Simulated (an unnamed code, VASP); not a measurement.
As: VASP beside the unnamed code

The input POSCAR:

```
As
1.0
    6.1603529746      0.0000000000      0.0000000000
   -3.0801764873      5.3350221723      0.0000000000
    0.0000000000      0.0000000000     19.6000000000
As
6
Direct
    0.5000000000      0.3333330000      0.5583006928
    0.1652746054      0.6662082624      0.5582895046
    0.8324822165      0.9985724297      0.5582917888
    0.1664593912     -0.0001355592      0.6284025922
    0.8325715549      0.3321731218      0.6283813942
    0.4987590547      0.6660989345      0.6283890087
```

The input INCAR.step1:

```
SYSTEM = As
PREC = Accurate ; ENCUT = 440
ISMEAR = 0 ; SIGMA = 0.04
LREAL = .False. ; LASPH = .True.
NELM = 120 ; LDIPOL = .True.
IDIPOL = 3 ; DIPOL = 0.5 0.5 0.593
NBANDS = 24 ; GGA = PE
ALGO = Normal ; EDIFF = 1E-5
LWAVE = .True. ; LCHARG = .False.
GGA_COMPAT = .False. ; NELMDL = -8
```

Contents of INCAR.step2:

```
SYSTEM = As
PREC = Accurate ; ENCUT = 440
EDIFF = 1E-6 ; ISMEAR = 0
SIGMA = 0.04 ; LREAL = .False.
LASPH = .True. ; NELM = 120
ALGO = Normal ; ISIF = 2
LWAVE = .False. ; LCHARG = .False.
LDIPOL = .True. ; IDIPOL = 3
DIPOL = 0.5 0.5 0.593 ; METAGGA = R2SCAN
LMIXTAU = .True. ; LUSE_VDW = .True.
IVDW_NL = 2 ; BPARAM = 11.95
CPARAM = 0.0093 ; NBANDS = 24
ISTART = 1 ; GGA_COMPAT = .False.
```

Contents of KPOINTS:

```
regular mesh
0
Gamma
  6 6 1
  0 0 0
```

Input for the unnamed code:

```yaml
crystal:
  lattice:
    - [6.1603529746, 0.0, 0.0]
    - [-3.0801764873, 5.3350221723, 0.0]
    - [0.0, 0.0, 19.6]
  atoms:
    - { symbol: As, position: [0.5, 0.333333, 0.5583006928] }
    - { symbol: As, position: [0.1652746054, 0.6662082624, 0.5582895046] }
    - { symbol: As, position: [0.8324822165, 0.9985724297, 0.5582917888] }
    - { symbol: As, position: [0.1664593912, -0.0001355592, 0.6284025922] }
    - { symbol: As, position: [0.8325715549, 0.3321731218, 0.6283813942] }
    - { symbol: As, position: [0.4987590547, 0.6660989345, 0.6283890087] }
basis:
  ecutwfc: 500
kpoints:
  mp_grid: { grid: [6, 6, 1] }
hamiltonian:
  xc: r2scan
  dispersion: rvv10
  pseudopotentials: { kind: paw, paw: { folder: soft_1 } }
scf:
  occupations: { method: gaussian, width: 0.04 }
  n_extra_bands: 8
  max_iter: 160
output:
  forces: true
  eigenvalues: true
  write_density: true
  write_potential: true
  elf: true
  volumetric_format: npy
efield:
  axis: 3
  dipole_correction: true
```

Alike in both runs: task single point; functional r2SCAN; dispersion rVV10; k mesh 6 × 6 × 1; occupations gaussian, width 0.04 eV; no spin polarisation.

|  | VASP | unnamed code |
| --- | --- | --- |
| version | VASP 6.6.1 | unnamed code |
| potentials or method | VASP PAW PBE potentials, release 64 (As) | scalar-relativistic, plane waves, PAW |
| plane-wave cutoff (eV) | 440 | 500 |
| valence electrons in the cell | 30 | 90 |

```csv
,VASP,unnamed code,unnamed code less VASP
gap on the k mesh at the Fermi level (eV),1.92,1.91,-0.006
least direct gap on the mesh (eV),2.27,2.25,-0.023
rms of the force components (eV/Å),0.048,0.017,-0.0307
```

VASP's potentials were made for PBE, not for r2SCAN. Atom by atom the forces differ by 0.058 eV/Å (rms over components). VASP's potentials hold 30 valence electrons a cell and the unnamed code's 90, so a difference there can come from the potentials and not from the codes. The unnamed code's warnings: xc potential rough in thin density.

Run times:

- unnamed code: 83 s of wall time on 4 threads of an Intel Xeon Platinum 8488C (Sapphire Rapids), started by `dft run input.yaml --threads 4 --pin off --max-ram 10240MiB --backend cpu --events-out ev --progress --plain --runs-dir out`.

Each time is that of a single run on a host shared with other jobs, which can slow it. A time includes anything else that the run computed. The unnamed code was a development build.
